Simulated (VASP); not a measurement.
# SiO2 in VASP: a series of runs

The runs below take SiO2 through single point, with LDA.

Everything below comes from runs of VASP 6.6.1. Logs are shortened: lines on timing, memory, paths and dates and some standing lists are left out, and cuts for length are marked.

## 1. The cell of the first run

Symmetry: Ama2, No. 40, orthorhombic system. The conventional cell has a = 8.253 Å, b = 8.763 Å, c = 4.958 Å, α = 90.00°, β = 90.00°, γ = 90.00°. Within 2.1 Å of Si (site symmetry 1) lie 4 O at 1.61 Å. Within 2.1 Å of O (site symmetry 2) lie 2 Si at 1.61 Å. O (site symmetry 1) has 2 Si at 1.61 Å within 2.1 Å. O (site symmetry m) has 2 Si at 1.61 Å within 2.1 Å.

## 2. Single point, LDA

Contents of INCAR:

```
ALGO = Normal
EDIFF = 1E-6
ENCUT = 600
GGA_COMPAT = F
ISIF = 2
ISMEAR = 0
LASPH = T
LCHARG = F
LREAL = F
LWAVE = F
NBANDS = 44
NELM = 120
PREC = Accurate
SIGMA = 0.02
```

Contents of KPOINTS:

```
k-points
0
Gamma
  4 6 6
```

Contents of POSCAR:

```
SiO2
1.0
    8.2529856954      0.0000000000      0.0000000000
    0.0000000000      4.3812870345      2.4787939462
    0.0000000000     -4.3812870345      2.4787939462
Si O
4 8
Direct
    0.9373561880      0.6690029844      0.3399599510
    0.4373561880      0.3399599510      0.6690029844
    0.5626438120      0.6690029844      0.3399599510
    0.0626438120      0.3399599510      0.6690029844
    0.0000000000      0.6037126045      0.6037126045
    0.5430866212      0.0320745828      0.4643074862
    0.2500000000      0.2607978245      0.5750919478
    0.4569133788      0.4643074862      0.0320745828
    0.7500000000      0.5750919478      0.2607978245
    0.0430866212      0.4643074862      0.0320745828
    0.5000000000      0.6037126045      0.6037126045
    0.9569133788      0.0320745828      0.4643074862
```

Potentials or basis: VASP PAW LDA potentials, release 64 (Si, O).

On the command line:

```
$ cat potpaw_LDA.64/Si/POTCAR potpaw_LDA.64/O/POTCAR > POTCAR
$ mpirun -np 1 vasp_std > vasp.out
```

OUTCAR:

```text
EDIFF = 1E-6
   ENCUT = 600
   ISIF = 2
   ISMEAR = 0
   LASPH = T
   LREAL = F
   NELM = 120
   PREC = Accurate

 ion  position               nearest neighbor table
   1  0.937  0.669  0.340-   9 1.61  12 1.61  10 1.61   5 1.61   4 3.06   4 3.08   4 3.08   3 3.09

   2  0.437  0.340  0.669-   7 1.61   8 1.61   6 1.61  11 1.61   3 3.06   3 3.08   3 3.08   4 3.09

   3  0.563  0.669  0.340-   9 1.61   6 1.61   8 1.61  11 1.61   2 3.06   2 3.08   2 3.08   1 3.09

   4  0.063  0.340  0.669-   7 1.61  10 1.61  12 1.61   5 1.61   1 3.06   1 3.08   1 3.08   2 3.09

   5  0.000  0.604  0.604-   1 1.61   4 1.61
   6  0.543  0.032  0.464-   3 1.61   2 1.61
   7  0.250  0.261  0.575-   2 1.61   4 1.61
   8  0.457  0.464  0.032-   2 1.61   3 1.61
   9  0.750  0.575  0.261-   1 1.61   3 1.61
  10  0.043  0.464  0.032-   4 1.61   1 1.61
  11  0.500  0.604  0.604-   2 1.61   3 1.61
  12  0.957  0.032  0.464-   1 1.61   4 1.61

  LATTYP: Found a base centered orthorhombic cell.
 ALAT       =     4.9575878924
 B/A-ratio  =     1.7675075579
 C/A-ratio  =     1.6647179787

  Lattice vectors:

 A1 = (   0.0000000000,   4.3812870345,   2.4787939462)
 A2 = (   0.0000000000,  -4.3812870345,   2.4787939462)
 A3 = (   8.2529856954,   0.0000000000,   0.0000000000)

Analysis of symmetry for initial positions (statically):
=====================================================================
 Subroutine PRICEL returns:
 Original cell was already a primitive cell.

 Routine SETGRP: Setting up the symmetry group for a
 base centered orthorhombic supercell.

 Subroutine GETGRP returns: Found  4 space group operations
 (whereof  2 operations were pure point group operations)
 out of a pool of  8 trial point group operations.

The static configuration has the point symmetry C_2 .
 The point group associated with its full space group is C_2v.

Analysis of symmetry for dynamics (positions and initial velocities):
=====================================================================
 Subroutine PRICEL returns:
 Original cell was already a primitive cell.

 Routine SETGRP: Setting up the symmetry group for a
 base centered orthorhombic supercell.

 Subroutine GETGRP returns: Found  4 space group operations
 (whereof  2 operations were pure point group operations)
 out of a pool of  8 trial point group operations.

The dynamic configuration has the point symmetry C_2 .
 The point group associated with its full space group is C_2v.

 Subroutine INISYM returns: Found  4 space group operations
 (whereof  2 operations are pure point group operations),
 and found     1 'primitive' translations

----------------------------------------------------------------------------------------

                                     Primitive cell

  volume of cell :     179.2599

  direct lattice vectors                    reciprocal lattice vectors
     8.252985695  0.000000000  0.000000000     0.121168270  0.000000000  0.000000000
     0.000000000  4.381287034  2.478793946     0.000000000  0.114121717  0.201710998
     0.000000000 -4.381287034  2.478793946     0.000000000 -0.114121717  0.201710998

  length of vectors
     8.252985695  5.033894666  5.033894666     0.121168270  0.231756538  0.231756538

  position of ions in fractional coordinates (direct lattice)
     0.937356188  0.669002984  0.339959951
     0.437356188  0.339959951  0.669002984
     0.562643812  0.669002984  0.339959951
     0.062643812  0.339959951  0.669002984
     0.000000000  0.603712604  0.603712604
     0.543086621  0.032074583  0.464307486
     0.250000000  0.260797825  0.575091948
     0.456913379  0.464307486  0.032074583
     0.750000000  0.575091948  0.260797825
     0.043086621  0.464307486  0.032074583
     0.500000000  0.603712604  0.603712604
     0.956913379  0.032074583  0.464307486

  ion indices of the primitive-cell ions
   primitive index   ion index
                 1           1
                 2           2
                 3           3
                 4           4
                 5           5
                 6           6
                 7           7
                 8           8
                 9           9
                10          10
                11          11
                12          12

----------------------------------------------------------------------------------------

 KPOINTS: k-points

Automatic generation of k-mesh.
 Grid dimensions read from file:
 generate k-points for:    4    6    6

 Generating k-lattice:

  Cartesian coordinates                     Fractional coordinates (reciprocal lattice)
     0.030292068  0.000000000  0.000000000     0.250000000  0.000000000  0.000000000
     0.000000000  0.019020286  0.033618500     0.000000000  0.166666667 -0.000000000
     0.000000000 -0.019020286  0.033618500     0.000000000 -0.000000000  0.166666667

  Length of vectors
     0.030292068  0.038626090  0.038626090

  Shift w.r.t. Gamma in fractional coordinates (k-lattice)
     0.000000000  0.000000000  0.000000000

 Subroutine IBZKPT returns following result:
 ===========================================

 Found     39 irreducible k-points:

 Following reciprocal coordinates:
            Coordinates               Weight
  0.000000  0.000000  0.000000      1.000000
  0.250000  0.000000  0.000000      2.000000
  0.500000  0.000000  0.000000      1.000000
  0.000000  0.166667  0.000000      4.000000
  0.250000  0.166667  0.000000      8.000000
  0.500000  0.166667  0.000000      4.000000
[... 16 lines left out ...]
  0.250000 -0.333333  0.166667      8.000000
  0.500000 -0.333333  0.166667      4.000000
 [... further k-points ...]
   k-points           NKPTS =     39   k-points in BZ     NKDIM =     39   number of bands    NBANDS=     44
   number of dos      NEDOS =    301   number of ions     NIONS =     12
   total plane-waves  NPLWV = 112000
   dimension x,y,z NGX =    70 NGY =   40 NGZ =   40
   dimension x,y,z NGXF=   140 NGYF=   80 NGZF=   80
   ions per type =               4   8
   NGX,Y,Z   is equivalent  to a cutoff of  14.10, 13.21, 13.21 a.u.
   NGXF,Y,Z  is equivalent  to a cutoff of  28.20, 26.42, 26.42 a.u.
 SYSTEM =  unknown system
   PREC   = accura    normal or accurate (medium, high low for compatibility)
   ISTART =      0    job   : 0-new  1-cont  2-samecut
   ICHARG =      2    charge: 1-file 2-atom 10-const
   ISPIN  =      1    spin polarized calculation?
   LNONCOLLINEAR =      F non collinear calculations
   LSORBIT =      F    spin-orbit coupling
   LASPH  =      T    aspherical Exc in radial PAW
   ENCUT  =  600.0 eV  44.10 Ry    6.64 a.u.  16.48 10.05 10.05*2*pi/ulx,y,z
   NELM   =    120;   NELMIN=  2; NELMDL= -5     # of ELM steps
   EDIFF  = 0.1E-05   stopping-criterion for ELM
   LREAL  =      F    real-space projection
   EDIFFG = 0.1E-04   stopping-criterion for IOM
   NSW    =      0    number of steps for IOM
   IBRION =     -1    ionic relax: 0-MD 1-quasi-New 2-CG
   NFREE  =      0    steps in history (QN), initial steepest desc. (CG)
   ISIF   =      2    stress and relaxation
   ISYM   =      2    0-nonsym 1-usesym 2-fastsym
   POTIM  = 0.5000    time-step for ionic-motion
   TEBEG  =    0.0;   TEEND  =   0.0 temperature during run
   PSTRESS=    0.0 pullay stress
   NELECT =      64.0000    total number of electrons
   NUPDOWN=      -1.0000    fix difference up-down
   EMIN   =  10.00;   EMAX   =-10.00  energy-range for DOS
   EFERMI =   0.00;   METHOD = LEGACY
   ISMEAR =     0;   SIGMA  =   0.02  broadening in eV -4-tet -1-fermi 0-gaus
   EFERMI_NEDOS =   21; number of points for ismear=-14 and -15
   IALGO  =     38    algorithm
   IMIX   =      4    mixing-type and parameters
     AMIX     =   0.40;   BMIX     =  1.00
     AMIX_MAG =   1.60;   BMIX_MAG =  1.00
  volume/ion in A,a.u.               =      14.94       100.81
  Fermi-wavevector in a.u.,A,eV,Ry     =   1.161378  2.194687 18.351536  1.348800
  Thomas-Fermi vector in A             =   2.297951
   LORBIT       =      0    0 simple, 1 ext, 2 COOP (PROOUT), +10 PAW based schemes
   GGA     = CA    functional components
   LHFCALC =     F    Hartree Fock is set to
   AEXX    =    0.0000 exact exchange contribution
   IVDW    =     0    specifies the selected vdW correction
   LEPSILON=     F    determine dielectric tensor
   LRPA    =     F    only Hartree local field effects (RPA)
 non-spin polarized calculation
 Gauss-broadening in eV      SIGMA  =   0.02
  energy-cutoff  :      600.00
  volume of cell :      179.26
 maximum number of plane-waves:      6008
 NGX is ok and might be reduce to    70
   NGX = 33   NGY = 21   NGZ = 21

 number of electron      64.0000018 magnetization

 Free energy of the ion-electron system (eV)
  ---------------------------------------------------
  ext. energy  EPLUGINS =         0.00000000
  ---------------------------------------------------
  free energy    TOTEN  =      -103.77983498 eV

  energy without entropy =     -103.77983498  energy(sigma->0) =     -103.77983498

 E-fermi :  -0.4423     XC(G=0):  -8.7149

 val. band max:       -0.5721510867   @ k =   0.0000   0.0000   0.0000
 cond. band min:       5.0564318084   @ k =   0.0000   0.0000   0.0000
 fundamental gap:      5.6285828951
 Fermi energy:        -0.4422581803

 k-point     1 :       0.0000    0.0000    0.0000
  band No.  band energies     occupation
      1     -19.6898      2.00000
      2     -19.2358      2.00000
      3     -18.2052      2.00000
      4     -17.5316      2.00000
      5     -17.5259      2.00000
      6     -17.4903      2.00000
[... 36 lines left out ...]
     43      10.9106      0.00000
     44      10.9522      0.00000

 k-point     2 :       0.2500    0.0000    0.0000
  band No.  band energies     occupation
      1     -19.6413      2.00000
      2     -19.3317      2.00000
      3     -18.0748      2.00000
      4     -17.5945      2.00000
      5     -17.5262      2.00000
      6     -17.4979      2.00000
[... 36 lines left out ...]
     43      10.7639      0.00000
     44      10.7933      0.00000

 k-point     3 :       0.5000    0.0000    0.0000
  band No.  band energies     occupation
      1     -19.5069      2.00000
      2     -19.5069      2.00000
      3     -17.8141      2.00000
      4     -17.8141      2.00000
      5     -17.5128      2.00000
      6     -17.5128      2.00000
[... 36 lines left out ...]
     43      10.7369      0.00000
     44      10.7370      0.00000

 k-point     4 :       0.0000    0.1667    0.0000
  band No.  band energies     occupation
      1     -19.6132      2.00000
      2     -19.1529      2.00000
      3     -18.3016      2.00000
      4     -17.6191      2.00000
      5     -17.5391      2.00000
      6     -17.5312      2.00000
[... 882 lines left out ...]
     43      10.4814      0.00000
     44      10.9015      0.00000

 k-point    23 :       0.2500   -0.3333    0.1667
  band No.  band energies     occupation
      1     -19.4231      2.00000
      2     -19.1106      2.00000
      3     -18.3362      2.00000
      4     -17.9188      2.00000
      5     -17.5424      2.00000
      6     -17.5379      2.00000
[... 36 lines left out ...]
     43      10.4490      0.00000
     44      10.9110      0.00000

 k-point    24 :       0.5000   -0.3333    0.1667
  band No.  band energies     occupation
      1     -19.2940      2.00000
      2     -19.2921      2.00000
      3     -18.1045      2.00000
      4     -18.1043      2.00000
      5     -17.5325      2.00000
      6     -17.5312      2.00000
[... 36 lines left out ...]
     43      10.3177      0.00000
     44      10.7886      0.00000

 [... further k-points ...]

------------------------ aborting loop because EDIFF is reached ----------------------------------------

  FORCE on cell =-STRESS in cart. coord.  units (eV):
  Direction    XX          YY          ZZ          XY          YZ          ZX
  --------------------------------------------------------------------------------------
  -------------------------------------------------------------------------------------
  Total        0.3063544      0.3233399      0.2910613      0.0000000      0.0000000      0.0000000
  in kB        2.7381134      2.8899260      2.6014279      0.0000000      0.0000000      0.0000000
  external PRESSURE =       2.7431558 kB  Pullay stress =       0.0000000 kB

 VOLUME and BASIS-vectors are now :
 -----------------------------------------------------------------------------
  energy-cutoff  :      600.00
  volume of cell :      179.26
      direct lattice vectors                 reciprocal lattice vectors
     8.252985695  0.000000000  0.000000000     0.121168270  0.000000000  0.000000000
     0.000000000  4.381287034  2.478793946     0.000000000  0.114121717  0.201710998
     0.000000000 -4.381287034  2.478793946     0.000000000 -0.114121717  0.201710998

 POSITION                                       TOTAL-FORCE (eV/Angst)
 -----------------------------------------------------------------------------------
      7.73599      1.44163      2.50101        -0.002482     -0.001176     -0.002082
      3.60949     -1.44163      2.50101        -0.002482      0.001176     -0.002082
      4.64349      1.44163      2.50101         0.002482     -0.001176     -0.002082
      0.51700     -1.44163      2.50101         0.002482      0.001176     -0.002082
      0.00000      0.00000      2.99296        -0.000000      0.000000      0.023742
      4.48209     -1.89374      1.23043         0.015414      0.012939     -0.001494
      2.06325     -1.37701      2.07200        -0.000000      0.005172     -0.016590
      3.77090      1.89374      1.23043        -0.015414     -0.012939     -0.001494
      6.18974      1.37701      2.07200        -0.000000     -0.005172     -0.016590
      0.35559      1.89374      1.23043         0.015414     -0.012939     -0.001494
      4.12649      0.00000      2.99296        -0.000000      0.000000      0.023742
      7.89739     -1.89374      1.23043        -0.015414      0.012939     -0.001494
 -----------------------------------------------------------------------------------
    total drift:                               -0.000000      0.000000     -0.000988

  FREE ENERGIE OF THE ION-ELECTRON SYSTEM (eV)
  ---------------------------------------------------
  free  energy   TOTEN  =      -103.7798349795 eV

  energy  without entropy=     -103.7798349795  energy(sigma->0) =     -103.77983498
```

It took 4.9 min on 1 thread of Intel Xeon Platinum 8259CL at 2.50GHz (Skylake/Cascade Lake), shared host; peak memory 0.41 GiB.

What came out:

* Free energy: -103.7798 eV
* Pressure: 0.3 GPa
* Largest force: 0.024 eV/Å
* Band gap on the k mesh: 5.63 eV

Forces in eV/Å, atoms in the order of the input:
```
Si  -0.002 -0.001 -0.002
Si  -0.002  0.001 -0.002
Si   0.002 -0.001 -0.002
Si   0.002  0.001 -0.002
O    0.000  0.000  0.024
O    0.015  0.013 -0.001
O    0.000  0.005 -0.017
O   -0.015 -0.013 -0.001
O    0.000 -0.005 -0.017
O    0.015 -0.013 -0.001
O    0.000  0.000  0.024
O   -0.015  0.013 -0.001
```

A k mesh can miss the band edges.

[end of part 1 of 2]
